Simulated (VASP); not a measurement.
# NbWS4 (P-6m2) in VASP: further runs

NbWS4 is run at these levels: PBE; tasks: single point.

Everything below comes from runs of VASP 6.6.1. Logs are shortened: lines on timing, memory, paths and dates and some standing lists are left out, and cuts for length are marked.

### Step 1. The cell of the first run

Symmetry: P-6m2, No. 187, hexagonal system. The conventional cell has a = 3.267 Å, b = 3.267 Å, c = 13.662 Å, α = 90.00°, β = 90.00°, γ = 120.00°. Nb (site symmetry -6m2) has 6 S at 2.47 Å and 6 Nb at 3.27 Å within 3.3 Å. W (site symmetry -6m2) has 6 S at 2.44 Å and 6 W at 3.27 Å within 3.3 Å. S (site symmetry 3m) has 3 W at 2.44 Å and 7 S at 3.08 to 3.27 Å within 3.3 Å. Within 3.3 Å of S (site symmetry 3m) lie 3 Nb at 2.47 Å and 7 S at 3.18 to 3.27 Å.

The cell was generated, and may not be a known phase.

### Step 2. Single point, PBE

INCAR

```
SYSTEM = NbWS4
ALGO     = Normal         ! electronic algorithm
EDIFF    = 1E-6           ! SCF threshold, eV
ENCUT    = 500            ! plane-wave cutoff, eV
GGA      = PE             ! functional
GGA_COMPAT= .False.      
ISIF     = 2              ! what is computed and relaxed
ISMEAR   = 0              ! smearing method
LASPH    = .True.         ! aspherical terms in the spheres
LCHARG   = .True.         ! write CHGCAR
LELF     = .True.         ! ELF
LREAL    = .False.        ! projectors in reciprocal space
LVHAR    = .True.       
LWAVE    = .False.        ! write WAVECAR
NBANDS   = 34             ! bands
NELM     = 120            ! most SCF steps
PREC     = Accurate       ! precision mode
SIGMA    = 0.1            ! smearing width, eV
```

KPOINTS

```
k-points
0
Gamma
  6 6 2
  0 0 0
```

POSCAR

```
NbWS4
1.0
    3.2666639660      0.0000000000      0.0000000000
   -1.6333319830      2.8290139802      0.0000000000
    0.0000000000      0.0000000000     13.6619920711
Nb W S
1 1 4
Direct
    0.0000000000      0.0000000000      0.5000000000
    0.0000000000      0.0000000000      0.0000000000
    0.6666666667      0.3333333333      0.1128679230
    0.6666666667      0.3333333333      0.8871320770
    0.3333333333      0.6666666667      0.3835917189
    0.3333333333      0.6666666667      0.6164082811
```

Potentials or basis: VASP PAW PBE potentials, release 64 (Nb_sv, W_sv, S).

Started as:

```bash
$ cat potpaw_PBE.64/Nb_sv/POTCAR potpaw_PBE.64/W_sv/POTCAR potpaw_PBE.64/S/POTCAR > POTCAR
$ mpirun -np 1 vasp_std > vasp.out
```

OUTCAR:

```text
SYSTEM = NbWS4
   EDIFF = 1E-6
   ENCUT = 500
   GGA = PE
   ISIF = 2
   ISMEAR = 0
   LASPH = .True.
   LREAL = .False.
   NELM = 120
   PREC = Accurate

 ion  position               nearest neighbor table
   1  0.000  0.000  0.500-   5 2.47   6 2.47   5 2.47   6 2.47   5 2.47   6 2.47
   2  0.000  0.000  0.000-   3 2.44   4 2.44   3 2.44   4 2.44   3 2.44   4 2.44
   3  0.667  0.333  0.113-   2 2.44   2 2.44   2 2.44
   4  0.667  0.333  0.887-   2 2.44   2 2.44   2 2.44
   5  0.333  0.667  0.384-   1 2.47   1 2.47   1 2.47
   6  0.333  0.667  0.616-   1 2.47   1 2.47   1 2.47

  LATTYP: Found a hexagonal cell.
 ALAT       =     3.2666639660
 C/A-ratio  =     4.1822459284

  Lattice vectors:

 A1 = (   3.2666639660,   0.0000000000,   0.0000000000)
 A2 = (  -1.6333319830,   2.8290139802,   0.0000000000)
 A3 = (   0.0000000000,   0.0000000000,  13.6619920711)

Analysis of symmetry for initial positions (statically):
=====================================================================
 Subroutine PRICEL returns:
 Original cell was already a primitive cell.

 Routine SETGRP: Setting up the symmetry group for a
 hexagonal supercell.

 Subroutine GETGRP returns: Found 12 space group operations
 (whereof 12 operations were pure point group operations)
 out of a pool of 24 trial point group operations.

The static configuration has the point symmetry D_3h.

Analysis of symmetry for dynamics (positions and initial velocities):
=====================================================================
 Subroutine PRICEL returns:
 Original cell was already a primitive cell.

 Routine SETGRP: Setting up the symmetry group for a
 hexagonal supercell.

 Subroutine GETGRP returns: Found 12 space group operations
 (whereof 12 operations were pure point group operations)
 out of a pool of 24 trial point group operations.

The dynamic configuration has the point symmetry D_3h.

 Subroutine INISYM returns: Found 12 space group operations
 (whereof 12 operations are pure point group operations),
 and found     1 'primitive' translations

----------------------------------------------------------------------------------------

                                     Primitive cell

  volume of cell :     126.2565

  direct lattice vectors                    reciprocal lattice vectors
     3.266663966  0.000000000  0.000000000     0.306122702  0.176740024  0.000000000
    -1.633331983  2.829013980  0.000000000     0.000000000  0.353480049  0.000000000
     0.000000000  0.000000000 13.661992071     0.000000000  0.000000000  0.073195768

  length of vectors
     3.266663966  3.266663966 13.661992071     0.353480049  0.353480049  0.073195768

  position of ions in fractional coordinates (direct lattice)
     0.000000000  0.000000000  0.500000000
     0.000000000  0.000000000  0.000000000
     0.666666667  0.333333333  0.112867923
     0.666666667  0.333333333  0.887132077
     0.333333333  0.666666667  0.383591719
     0.333333333  0.666666667  0.616408281

  ion indices of the primitive-cell ions
   primitive index   ion index
                 1           1
                 2           2
                 3           3
                 4           4
                 5           5
                 6           6

----------------------------------------------------------------------------------------

 KPOINTS: k-points

Automatic generation of k-mesh.
 Grid dimensions read from file:
 generate k-points for:    6    6    2

 Generating k-lattice:

  Cartesian coordinates                     Fractional coordinates (reciprocal lattice)
     0.051020450  0.029456671  0.000000000     0.166666667  0.000000000  0.000000000
     0.000000000  0.058913341  0.000000000     0.000000000  0.166666667  0.000000000
     0.000000000  0.000000000  0.036597884     0.000000000  0.000000000  0.500000000

  Length of vectors
     0.058913341  0.058913341  0.036597884

  Shift w.r.t. Gamma in fractional coordinates (k-lattice)
     0.000000000  0.000000000  0.000000000

 Subroutine IBZKPT returns following result:
 ===========================================

 Found     14 irreducible k-points:

 Following reciprocal coordinates:
            Coordinates               Weight
  0.000000  0.000000  0.000000      1.000000
  0.166667 -0.000000  0.000000      6.000000
  0.333333  0.000000  0.000000      6.000000
  0.500000  0.000000  0.000000      3.000000
  0.166667  0.166667  0.000000      6.000000
  0.333333  0.166667  0.000000     12.000000
  0.333333  0.333333  0.000000      2.000000
  0.000000  0.000000  0.500000      1.000000
  0.166667 -0.000000  0.500000      6.000000
  0.333333  0.000000  0.500000      6.000000
  0.500000  0.000000  0.500000      3.000000
  0.166667  0.166667  0.500000      6.000000
  0.333333  0.166667  0.500000     12.000000
  0.333333  0.333333  0.500000      2.000000
   k-points           NKPTS =     14   k-points in BZ     NKDIM =     14   number of bands    NBANDS=     34
   number of dos      NEDOS =    301   number of ions     NIONS =      6
   total plane-waves  NPLWV =  57600
   dimension x,y,z NGX =    24 NGY =   24 NGZ =  100
   dimension x,y,z NGXF=    48 NGYF=   48 NGZF=  200
   ions per type =               1   1   4
   NGX,Y,Z   is equivalent  to a cutoff of  12.21, 12.21, 12.17 a.u.
   NGXF,Y,Z  is equivalent  to a cutoff of  24.43, 24.43, 24.34 a.u.
 SYSTEM =  NbWS4
   PREC   = accura    normal or accurate (medium, high low for compatibility)
   ISTART =      0    job   : 0-new  1-cont  2-samecut
   ICHARG =      2    charge: 1-file 2-atom 10-const
   ISPIN  =      1    spin polarized calculation?
   LNONCOLLINEAR =      F non collinear calculations
   LSORBIT =      F    spin-orbit coupling
   LASPH  =      T    aspherical Exc in radial PAW
   ENCUT  =  500.0 eV  36.75 Ry    6.06 a.u.   5.96  5.96 24.91*2*pi/ulx,y,z
   NELM   =    120;   NELMIN=  2; NELMDL= -5     # of ELM steps
   EDIFF  = 0.1E-05   stopping-criterion for ELM
   LREAL  =      F    real-space projection
   EDIFFG = 0.1E-04   stopping-criterion for IOM
   NSW    =      0    number of steps for IOM
   IBRION =     -1    ionic relax: 0-MD 1-quasi-New 2-CG
   NFREE  =      0    steps in history (QN), initial steepest desc. (CG)
   ISIF   =      2    stress and relaxation
   ISYM   =      2    0-nonsym 1-usesym 2-fastsym
   POTIM  = 0.5000    time-step for ionic-motion
   TEBEG  =    0.0;   TEEND  =   0.0 temperature during run
   PSTRESS=    0.0 pullay stress
   NELECT =      51.0000    total number of electrons
   NUPDOWN=      -1.0000    fix difference up-down
   EMIN   =  10.00;   EMAX   =-10.00  energy-range for DOS
   EFERMI =   0.00;   METHOD = LEGACY
   ISMEAR =     0;   SIGMA  =   0.10  broadening in eV -4-tet -1-fermi 0-gaus
   EFERMI_NEDOS =   21; number of points for ismear=-14 and -15
   IALGO  =     38    algorithm
   IMIX   =      4    mixing-type and parameters
     AMIX     =   0.40;   BMIX     =  1.00
     AMIX_MAG =   1.60;   BMIX_MAG =  1.00
  volume/ion in A,a.u.               =      21.04       142.00
  Fermi-wavevector in a.u.,A,eV,Ry     =   1.210172  2.286893 19.925947  1.464516
  Thomas-Fermi vector in A             =   2.345727
   LORBIT       =      0    0 simple, 1 ext, 2 COOP (PROOUT), +10 PAW based schemes
   GGA     = PE    functional components
   LHFCALC =     F    Hartree Fock is set to
   AEXX    =    0.0000 exact exchange contribution
   IVDW    =     0    specifies the selected vdW correction
   LEPSILON=     F    determine dielectric tensor
   LRPA    =     F    only Hartree local field effects (RPA)
 non-spin polarized calculation
 Gauss-broadening in eV      SIGMA  =   0.10
  energy-cutoff  :      500.00
  volume of cell :      126.26
 maximum number of plane-waves:      3234
 NGX is ok and might be reduce to    24
   NGX = 11   NGY = 11   NGZ = 49

 number of electron      51.0000002 magnetization

 Free energy of the ion-electron system (eV)
  ---------------------------------------------------
  ext. energy  EPLUGINS =         0.00000000
  ---------------------------------------------------
  free energy    TOTEN  =       -45.22596160 eV

  energy without entropy =      -45.20860063  energy(sigma->0) =      -45.21728111

 E-fermi :   5.2472     XC(G=0):  -9.8265

 val. band max:        5.0959873882   @ k =   0.0000   0.0000   0.0000
 cond. band min:       5.2848429710   @ k =   0.3333   0.1667   0.0000
 fundamental gap:      0.1888555828
 Fermi energy:         5.2472389131

 k-point     1 :       0.0000    0.0000    0.0000
  band No.  band energies     occupation
      1     -69.2119      2.00000
      2     -49.6291      2.00000
      3     -33.3976      2.00000
      4     -33.3128      2.00000
      5     -33.3128      2.00000
      6     -25.7452      2.00000
[... 26 lines left out ...]
     33       8.4684      0.00000
     34       8.4684      0.00000

 k-point     2 :       0.1667   -0.0000    0.0000
  band No.  band energies     occupation
      1     -69.2091      2.00000
      2     -49.6176      2.00000
      3     -33.3863      2.00000
      4     -33.3765      2.00000
      5     -33.3278      2.00000
      6     -25.7206      2.00000
[... 26 lines left out ...]
     33       8.3881      0.00000
     34       9.0129      0.00000

 k-point     3 :       0.3333    0.0000    0.0000
  band No.  band energies     occupation
      1     -69.2034      2.00000
      2     -49.5946      2.00000
      3     -33.5018      2.00000
      4     -33.3637      2.00000
      5     -33.3576      2.00000
      6     -25.8636      2.00000
[... 26 lines left out ...]
     33       9.2227      0.00000
     34       9.8333      0.00000
[... 334 lines left out ...]
 k-point    13 :       0.3333    0.1667    0.5000
  band No.  band energies     occupation
      1     -69.2006      2.00000
      2     -49.5830      2.00000
      3     -33.5322      2.00000
      4     -33.4046      2.00000
      5     -33.3523      2.00000
      6     -25.9175      2.00000
[... 26 lines left out ...]
     33       9.5987      0.00000
     34      10.0949      0.00000

 k-point    14 :       0.3333    0.3333    0.5000
  band No.  band energies     occupation
      1     -69.1992      2.00000
      2     -49.5772      2.00000
      3     -33.5015      2.00000
      4     -33.4744      2.00000
      5     -33.3467      2.00000
      6     -25.8643      2.00000
[... 26 lines left out ...]
     33      10.0417      0.00000
     34      10.6519      0.00000

------------------------ aborting loop because EDIFF is reached ----------------------------------------

  FORCE on cell =-STRESS in cart. coord.  units (eV):
  Direction    XX          YY          ZZ          XY          YZ          ZX
  --------------------------------------------------------------------------------------
  -------------------------------------------------------------------------------------
  Total       -0.1744606     -0.1744606     -0.0685130      0.0000000      0.0000000      0.0000000
  in kB       -2.2138811     -2.2138811     -0.8694205      0.0000000      0.0000000      0.0000000
  external PRESSURE =      -1.7657276 kB  Pullay stress =       0.0000000 kB

 VOLUME and BASIS-vectors are now :
 -----------------------------------------------------------------------------
  energy-cutoff  :      500.00
  volume of cell :      126.26
      direct lattice vectors                 reciprocal lattice vectors
     3.266663966  0.000000000  0.000000000     0.306122702  0.176740024  0.000000000
    -1.633331983  2.829013980  0.000000000     0.000000000  0.353480049  0.000000000
     0.000000000  0.000000000 13.661992071     0.000000000  0.000000000  0.073195768

 POSITION                                       TOTAL-FORCE (eV/Angst)
 -----------------------------------------------------------------------------------
      0.00000      0.00000      6.83100        -0.000000      0.000000      0.000000
      0.00000      0.00000      0.00000        -0.000000     -0.000000      0.000000
      1.63333      0.94300      1.54200         0.000000     -0.000000      0.008552
      1.63333      0.94300     12.11999        -0.000000     -0.000000     -0.008552
     -0.00000      1.88601      5.24063         0.000000      0.000000      0.033466
     -0.00000      1.88601      8.42137         0.000000      0.000000     -0.033466
 -----------------------------------------------------------------------------------
    total drift:                                0.000000     -0.000000      0.000000

  FREE ENERGIE OF THE ION-ELECTRON SYSTEM (eV)
  ---------------------------------------------------
  free  energy   TOTEN  =       -45.2259615972 eV

  energy  without entropy=      -45.2086006324  energy(sigma->0) =      -45.21728111
```

It used 69 s of CPU time on 1 thread of Intel Xeon 8481C (shared host).

Results:

```
Free energy            : -45.2260 eV
Pressure               : -0.2 GPa
Largest force          : 0.033 eV/Å
Band gap on the k mesh : zero (an odd number of electrons rules out a gap without spin polarisation)
```

Forces on the atoms (eV/Å):
```
Nb   0.000  0.000  0.000
W    0.000  0.000  0.000
S    0.000  0.000  0.009
S    0.000  0.000 -0.009
S    0.000  0.000  0.033
S    0.000  0.000 -0.033
```

Levels at points of the mesh, in eV from the Fermi level:
| k point | band 21 | band 22 | band 23 | band 24 | band 25 | band 26 | band 27 | band 28 | band 29 | band 30 |
| --- | --- | --- | --- | --- | --- | --- | --- | --- | --- | --- |
| (0.00, 0.00, 0.00) | -2.12 | -1.22 | -1.09 | -1.09 | -0.15 | 0.82 | 2.38 | 2.38 | 2.62 | 2.62 |
| (0.50, 0.00, 0.00) | -2.28 | -1.80 | -1.58 | -1.16 | -0.89 | -0.17 | 2.19 | 2.64 | 3.23 | 3.60 |
| (0.00, 0.00, 0.50) | -2.09 | -1.68 | -1.09 | -1.09 | 0.07 | 0.77 | 2.38 | 2.38 | 2.62 | 2.62 |
| (0.50, 0.00, 0.50) | -2.20 | -1.80 | -1.70 | -1.12 | -0.89 | -0.17 | 2.19 | 2.64 | 3.23 | 3.53 |

Caveat: the k points lie up to 0.37 Å⁻¹ apart, too coarse for converged energies and pressures of a metal; spin-orbit coupling is left out, which moves the levels of the heavy elements; this functional lacks dispersion, which binds layers or chains, so the pressure and a relaxed spacing across them are unreliable; an odd number of electrons without spin polarisation forces a metal; a magnetic or distorted state may lie lower.

[end of part 1 of 2]

The gap in the log of VASP goes by the Fermi energy; the results here count the filled bands.